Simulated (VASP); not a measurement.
# SnAs (Fm-3m) in VASP: notebook

Runs on SnAs. Level: LDA. Tasks: single point, relaxation of cell and atoms.

Program: VASP 6.6.1. These are calculated values, not measurements. Logs are shortened: lines on timing, memory, paths and dates and some standing lists are left out, and cuts for length are marked.

## Step 1: The cell of the first run

It takes space group Fm-3m (No. 225, cubic). The conventional cell has a = 5.669 Å, b = 5.669 Å, c = 5.669 Å, α = 90.00°, β = 90.00°, γ = 90.00°. Sn (site symmetry m-3m) has 6 As at 2.83 Å within 3.7 Å. As (site symmetry m-3m) has 6 Sn at 2.83 Å within 3.7 Å.

## Step 2: Single point, LDA

File INCAR:

```
SYSTEM = SnAs
ALGO = Normal
EDIFF = 1E-6
ENCUT = 500
GGA = CA
GGA_COMPAT = .FALSE.
ISIF = 2
ISMEAR = 0
LASPH = .TRUE.
LCHARG = .FALSE.
LREAL = .FALSE.
LWAVE = .FALSE.
NBANDS = 16
NELM = 120
PREC = Accurate
SIGMA = 0.1
```

File KPOINTS:

```
k-points
0
G
  12 12 12
  0 0 0
```

File POSCAR:

```
SnAs
1.0
    0.0000000000      2.8343794573      2.8343794573
    2.8343794573      0.0000000000      2.8343794573
    2.8343794573      2.8343794573      0.0000000000
Sn As
1 1
Direct
    0.0000000000      0.0000000000      0.0000000000
    0.5000000000      0.5000000000      0.5000000000
```

Potentials or basis: VASP PAW LDA potentials, release 64 (Sn_d, As).

The run is started by

```bash
cat potpaw_LDA.64/Sn_d/POTCAR potpaw_LDA.64/As/POTCAR > POTCAR
mpirun -np 1 vasp_std > vasp.out
```

OUTCAR:

```text
SYSTEM = SnAs
   EDIFF = 1E-6
   ENCUT = 500
   GGA = CA
   ISIF = 2
   ISMEAR = 0
   LASPH = .TRUE.
   LREAL = .FALSE.
   NELM = 120
   PREC = Accurate

 ion  position               nearest neighbor table
   1  0.000  0.000  0.000-   2 2.83   2 2.83   2 2.83   2 2.83   2 2.83   2 2.83
   2  0.500  0.500  0.500-   1 2.83   1 2.83   1 2.83   1 2.83   1 2.83   1 2.83

  LATTYP: Found a face centered cubic cell.
 ALAT       =     5.6687589146

  Lattice vectors:

 A1 = (   0.0000000000,   2.8343794573,   2.8343794573)
 A2 = (   2.8343794573,   0.0000000000,   2.8343794573)
 A3 = (   2.8343794573,   2.8343794573,   0.0000000000)

Analysis of symmetry for initial positions (statically):
=====================================================================
 Subroutine PRICEL returns:
 Original cell was already a primitive cell.

 Routine SETGRP: Setting up the symmetry group for a
 face centered cubic supercell.

 Subroutine GETGRP returns: Found 48 space group operations
 (whereof 48 operations were pure point group operations)
 out of a pool of 48 trial point group operations.

The static configuration has the point symmetry O_h .

Analysis of symmetry for dynamics (positions and initial velocities):
=====================================================================
 Subroutine PRICEL returns:
 Original cell was already a primitive cell.

 Routine SETGRP: Setting up the symmetry group for a
 face centered cubic supercell.

 Subroutine GETGRP returns: Found 48 space group operations
 (whereof 48 operations were pure point group operations)
 out of a pool of 48 trial point group operations.

The dynamic configuration has the point symmetry O_h .

 Subroutine INISYM returns: Found 48 space group operations
 (whereof 48 operations are pure point group operations),
 and found     1 'primitive' translations

----------------------------------------------------------------------------------------

                                     Primitive cell

  volume of cell :      45.5411

  direct lattice vectors                    reciprocal lattice vectors
     0.000000000  2.834379457  2.834379457    -0.176405456  0.176405456  0.176405456
     2.834379457  0.000000000  2.834379457     0.176405456 -0.176405456  0.176405456
     2.834379457  2.834379457  0.000000000     0.176405456  0.176405456 -0.176405456

  length of vectors
     4.008417869  4.008417869  4.008417869     0.305543212  0.305543212  0.305543212

  position of ions in fractional coordinates (direct lattice)
     0.000000000  0.000000000  0.000000000
     0.500000000  0.500000000  0.500000000

  ion indices of the primitive-cell ions
   primitive index   ion index
                 1           1
                 2           2

----------------------------------------------------------------------------------------

 KPOINTS: k-points

Automatic generation of k-mesh.
 Grid dimensions read from file:
 generate k-points for:   12   12   12

 Generating k-lattice:

  Cartesian coordinates                     Fractional coordinates (reciprocal lattice)
    -0.014700455  0.014700455  0.014700455     0.083333333  0.000000000  0.000000000
     0.014700455 -0.014700455  0.014700455     0.000000000  0.083333333  0.000000000
     0.014700455  0.014700455 -0.014700455     0.000000000  0.000000000  0.083333333

  Length of vectors
     0.025461934  0.025461934  0.025461934

  Shift w.r.t. Gamma in fractional coordinates (k-lattice)
     0.000000000  0.000000000  0.000000000

 Subroutine IBZKPT returns following result:
 ===========================================

 Found     72 irreducible k-points:

 Following reciprocal coordinates:
            Coordinates               Weight
  0.000000  0.000000  0.000000      1.000000
  0.083333  0.000000  0.000000      8.000000
  0.166667  0.000000  0.000000      8.000000
  0.250000  0.000000  0.000000      8.000000
  0.333333  0.000000  0.000000      8.000000
  0.416667  0.000000  0.000000      8.000000
[... 16 lines left out ...]
  0.500000  0.166667  0.000000     24.000000
 -0.416667  0.166667  0.000000     24.000000
 [... further k-points ...]
   k-points           NKPTS =     72   k-points in BZ     NKDIM =     72   number of bands    NBANDS=     16
   number of dos      NEDOS =    301   number of ions     NIONS =      2
   total plane-waves  NPLWV =  27000
   dimension x,y,z NGX =    30 NGY =   30 NGZ =   30
   dimension x,y,z NGXF=    60 NGYF=   60 NGZF=   60
   ions per type =               1   1
   NGX,Y,Z   is equivalent  to a cutoff of  12.44, 12.44, 12.44 a.u.
   NGXF,Y,Z  is equivalent  to a cutoff of  24.88, 24.88, 24.88 a.u.
 SYSTEM =  SnAs
   PREC   = accura    normal or accurate (medium, high low for compatibility)
   ISTART =      0    job   : 0-new  1-cont  2-samecut
   ICHARG =      2    charge: 1-file 2-atom 10-const
   ISPIN  =      1    spin polarized calculation?
   LNONCOLLINEAR =      F non collinear calculations
   LSORBIT =      F    spin-orbit coupling
   LASPH  =      T    aspherical Exc in radial PAW
   ENCUT  =  500.0 eV  36.75 Ry    6.06 a.u.   7.31  7.31  7.31*2*pi/ulx,y,z
   NELM   =    120;   NELMIN=  2; NELMDL= -5     # of ELM steps
   EDIFF  = 0.1E-05   stopping-criterion for ELM
   LREAL  =      F    real-space projection
   EDIFFG = 0.1E-04   stopping-criterion for IOM
   NSW    =      0    number of steps for IOM
   IBRION =     -1    ionic relax: 0-MD 1-quasi-New 2-CG
   NFREE  =      0    steps in history (QN), initial steepest desc. (CG)
   ISIF   =      2    stress and relaxation
   ISYM   =      2    0-nonsym 1-usesym 2-fastsym
   POTIM  = 0.5000    time-step for ionic-motion
   TEBEG  =    0.0;   TEEND  =   0.0 temperature during run
   PSTRESS=    0.0 pullay stress
   NELECT =      19.0000    total number of electrons
   NUPDOWN=      -1.0000    fix difference up-down
   EMIN   =  10.00;   EMAX   =-10.00  energy-range for DOS
   EFERMI =   0.00;   METHOD = LEGACY
   ISMEAR =     0;   SIGMA  =   0.10  broadening in eV -4-tet -1-fermi 0-gaus
   EFERMI_NEDOS =   21; number of points for ismear=-14 and -15
   IALGO  =     38    algorithm
   IMIX   =      4    mixing-type and parameters
     AMIX     =   0.40;   BMIX     =  1.00
     AMIX_MAG =   1.60;   BMIX_MAG =  1.00
  volume/ion in A,a.u.               =      22.77       153.66
  Fermi-wavevector in a.u.,A,eV,Ry     =   1.223277  2.311658 20.359838  1.496406
  Thomas-Fermi vector in A             =   2.358393
   LORBIT       =      0    0 simple, 1 ext, 2 COOP (PROOUT), +10 PAW based schemes
   GGA     = CA    functional components
   LHFCALC =     F    Hartree Fock is set to
   AEXX    =    0.0000 exact exchange contribution
   IVDW    =     0    specifies the selected vdW correction
   LEPSILON=     F    determine dielectric tensor
   LRPA    =     F    only Hartree local field effects (RPA)
 non-spin polarized calculation
 Gauss-broadening in eV      SIGMA  =   0.10
  energy-cutoff  :      500.00
  volume of cell :       45.54
 maximum number of plane-waves:      1185
 NGX is ok and might be reduce to    30

 number of electron      19.0000000 magnetization

 Free energy of the ion-electron system (eV)
  ---------------------------------------------------
  ext. energy  EPLUGINS =         0.00000000
  ---------------------------------------------------
  free energy    TOTEN  =       -10.07204974 eV

  energy without entropy =      -10.07014513  energy(sigma->0) =      -10.07109743

 E-fermi :   7.3019     XC(G=0): -10.6683

 val. band max:        7.2623055366   @ k =  -0.4167   0.2500   0.0833
 cond. band min:       7.3917676493   @ k =   0.2500   0.1667   0.0000
 fundamental gap:      0.1294621127
 Fermi energy:         7.3018506499

 k-point     1 :       0.0000    0.0000    0.0000
  band No.  band energies     occupation
      1     -14.2299      2.00000
      2     -14.2299      2.00000
      3     -14.2151      2.00000
      4     -14.2151      2.00000
      5     -14.2151      2.00000
      6      -6.1576      2.00000
[... 8 lines left out ...]
     15      13.3424      0.00000
     16      13.3424      0.00000

 k-point     2 :       0.0833    0.0000    0.0000
  band No.  band energies     occupation
      1     -14.2307      2.00000
      2     -14.2307      2.00000
      3     -14.2149      2.00000
      4     -14.2138      2.00000
      5     -14.2138      2.00000
      6      -6.0718      2.00000
[... 8 lines left out ...]
     15      13.5615      0.00000
     16      13.5615      0.00000

 k-point     3 :       0.1667    0.0000    0.0000
  band No.  band energies     occupation
      1     -14.2334      2.00000
      2     -14.2334      2.00000
      3     -14.2142      2.00000
      4     -14.2095      2.00000
      5     -14.2095      2.00000
      6      -5.8170      2.00000
[... 8 lines left out ...]
     15      14.0917      0.00000
     16      14.0917      0.00000

 k-point     4 :       0.2500    0.0000    0.0000
  band No.  band energies     occupation
      1     -14.2375      2.00000
      2     -14.2375      2.00000
      3     -14.2133      2.00000
      4     -14.2032      2.00000
      5     -14.2032      2.00000
      6      -5.4040      2.00000
[... 8 lines left out ...]
     15      14.9163      0.00000
     16      14.9163      0.00000
[... 324 lines left out ...]
 k-point    22 :       0.4167    0.1667    0.0000
  band No.  band energies     occupation
      1     -14.2552      2.00000
      2     -14.2333      2.00000
      3     -14.2143      2.00000
      4     -14.1955      2.00000
      5     -14.1894      2.00000
      6      -4.3975      2.00000
[... 8 lines left out ...]
     15      17.8416      0.00000
     16      18.3075      0.00000

 k-point    23 :       0.5000    0.1667    0.0000
  band No.  band energies     occupation
      1     -14.2554      2.00000
      2     -14.2376      2.00000
      3     -14.2104      2.00000
      4     -14.1945      2.00000
      5     -14.1877      2.00000
      6      -3.8940      2.00000
[... 8 lines left out ...]
     15      18.0471      0.00000
     16      18.5167      0.00000

 k-point    24 :      -0.4167    0.1667    0.0000
  band No.  band energies     occupation
      1     -14.2527      2.00000
      2     -14.2407      2.00000
      3     -14.2078      2.00000
      4     -14.1943      2.00000
      5     -14.1895      2.00000
      6      -3.7943      2.00000
[... 8 lines left out ...]
     15      16.7868      0.00000
     16      17.0956      0.00000

 [... further k-points ...]

------------------------ aborting loop because EDIFF is reached ----------------------------------------

  FORCE on cell =-STRESS in cart. coord.  units (eV):
  Direction    XX          YY          ZZ          XY          YZ          ZX
  --------------------------------------------------------------------------------------
  -------------------------------------------------------------------------------------
  Total        0.0486520      0.0486520      0.0486520      0.0000000      0.0000000      0.0000000
  in kB        1.7116187      1.7116187      1.7116187      0.0000000      0.0000000      0.0000000
  external PRESSURE =       1.7116187 kB  Pullay stress =       0.0000000 kB

 VOLUME and BASIS-vectors are now :
 -----------------------------------------------------------------------------
  energy-cutoff  :      500.00
  volume of cell :       45.54
      direct lattice vectors                 reciprocal lattice vectors
     0.000000000  2.834379457  2.834379457    -0.176405456  0.176405456  0.176405456
     2.834379457  0.000000000  2.834379457     0.176405456 -0.176405456  0.176405456
     2.834379457  2.834379457  0.000000000     0.176405456  0.176405456 -0.176405456

 POSITION                                       TOTAL-FORCE (eV/Angst)
 -----------------------------------------------------------------------------------
      0.00000      0.00000      0.00000         0.000000     -0.000000     -0.000000
      2.83438      2.83438      2.83438        -0.000000      0.000000      0.000000
 -----------------------------------------------------------------------------------
    total drift:                               -0.000000      0.000000      0.000000

  FREE ENERGIE OF THE ION-ELECTRON SYSTEM (eV)
  ---------------------------------------------------
  free  energy   TOTEN  =       -10.0720497378 eV

  energy  without entropy=      -10.0701451269  energy(sigma->0) =      -10.07109743
```

Run time: 40 s. Hardware: 1 thread of Intel Xeon Platinum 8259CL at 2.50GHz (Skylake/Cascade Lake), shared host; peak memory 0.18 GiB.

What came out:

| Property | Result |
| --- | --- |
| Free energy | -10.0720 eV |
| Pressure | 0.2 GPa |
| Band gap on the k mesh | zero (an odd number of electrons rules out a gap without spin polarisation) |

Levels at points of the mesh, in eV from the Fermi level:
| k point | band 7 | band 8 | band 9 | band 10 | band 11 | band 12 | band 13 | band 14 |
| --- | --- | --- | --- | --- | --- | --- | --- | --- |
| (0.00, 0.00, 0.00) | -2.62 | -1.17 | -1.17 | -1.17 | 5.49 | 5.49 | 5.49 | 6.04 |
| (0.50, 0.00, 0.00) | -8.72 | -0.66 | -0.66 | 0.82 | 1.29 | 1.29 | 2.44 | 9.92 |
| (0.50, 0.50, 0.00) | -6.04 | -5.65 | -3.45 | -3.45 | 2.66 | 7.62 | 7.62 | 9.18 |

Caveat: spin-orbit coupling is left out, which moves the levels of the heavy elements; an odd number of electrons without spin polarisation forces a metal; a magnetic or distorted state may lie lower.

## Step 3: Relaxation of cell and atoms, LDA

This run uses another cell than the first one, of 24.42 Å³/atom.

File INCAR:

```
PREC     = Accurate       # precision mode
ENCUT    = 500            # plane-wave cutoff, eV
EDIFF    = 1E-7           # SCF threshold, eV
ISMEAR   = 0              # smearing method
SIGMA    = 0.1            # smearing width, eV
LREAL    = False          # projectors in reciprocal space
LASPH    = True           # aspherical terms in the spheres
NELM     = 120            # most SCF steps
ALGO     = Normal         # electronic algorithm
ISIF     = 3              # what is computed and relaxed
LWAVE    = False          # write WAVECAR
LCHARG   = False          # write CHGCAR
GGA      = CA             # functional
IBRION   = 2              # ionic algorithm
NSW      = 70             # ionic steps
EDIFFG   = -0.005         # ionic threshold
GGA_COMPAT= False        
NELMIN   = 4
```

File KPOINTS:

```
regular mesh
0
Gamma
  12 12 12
```

File POSCAR:

```
SnAs
1.0
    0.0000000000      2.9012385301      2.9012385301
    2.9012385301      0.0000000000      2.9012385301
    2.9012385301      2.9012385301      0.0000000000
Sn As
1 1
Direct
    0.0000000000      0.0000000000      0.0000000000
    0.5000000000      0.5000000000      0.5000000000
```

Potentials or basis: VASP PAW LDA potentials, release 64 (Sn_d, As).

The run is started by

```bash
cat potpaw_LDA.64/Sn_d/POTCAR potpaw_LDA.64/As/POTCAR > POTCAR
mpirun -np 1 vasp_std > vasp.out
```

Run time: 85 s. Hardware: 1 thread of Intel Xeon Platinum 8259CL at 2.50GHz (Skylake/Cascade Lake), shared host; peak memory 0.19 GiB.

It converged, with:

| Quantity | Value |
| --- | --- |
| Free energy | -10.0729 eV |
| Relaxed volume | 22.83 Å³/atom |
| Relaxed cell | a = 4.012 Å, b = 4.012 Å, c = 4.012 Å, α = 60.00°, β = 60.00°, γ = 60.00° |
| Space group after relaxing (to 0.1 Å) | Fm-3m (No. 225) |
| Energy gained by relaxing | 23.7 meV/atom |
| Ionic steps | 3 |
| Pressure after relaxing | 0.0 GPa |
| Band gap on the k mesh | zero (an odd number of electrons rules out a gap without spin polarisation) |

Step by step:
| step | energy change (eV) | largest force (eV/Å) | pressure (GPa) | volume (Å³) |
| --- | --- | --- | --- | --- |
| 1 | 0.0000 | 0.0000 | -4.47 | 48.84 |
| 2 | -0.0351 | 0.0000 | 2.77 | 44.18 |
| 3 | -0.0474 | 0.0000 | -0.01 | 45.66 |

Final structure:
```
CELL_PARAMETERS angstrom
0.00000 2.83678 2.83678
2.83678 0.00000 2.83678
2.83678 2.83678 0.00000
ATOMIC_POSITIONS crystal
Sn 0.00000 0.00000 0.00000
As 0.50000 0.50000 0.50000
```

Levels at points of the mesh, in eV from the Fermi level:
```
           k point  band 7  band 8  band 9  band 10  band 11  band 12  band 13
(0.00, 0.00, 0.00)   -2.64   -1.17   -1.17    -1.17     5.48     5.48     5.48
(0.50, 0.00, 0.00)   -8.71   -0.66   -0.66     0.82     1.29     1.29     2.43
(0.50, 0.50, 0.00)   -6.02   -5.65   -3.43    -3.43     2.66     7.60     7.60
```

Caveat: spin-orbit coupling is left out, which moves the levels of the heavy elements; an odd number of electrons without spin polarisation forces a metal; a magnetic or distorted state may lie lower.

The gap in the log of VASP goes by the Fermi energy; the results here count the filled bands.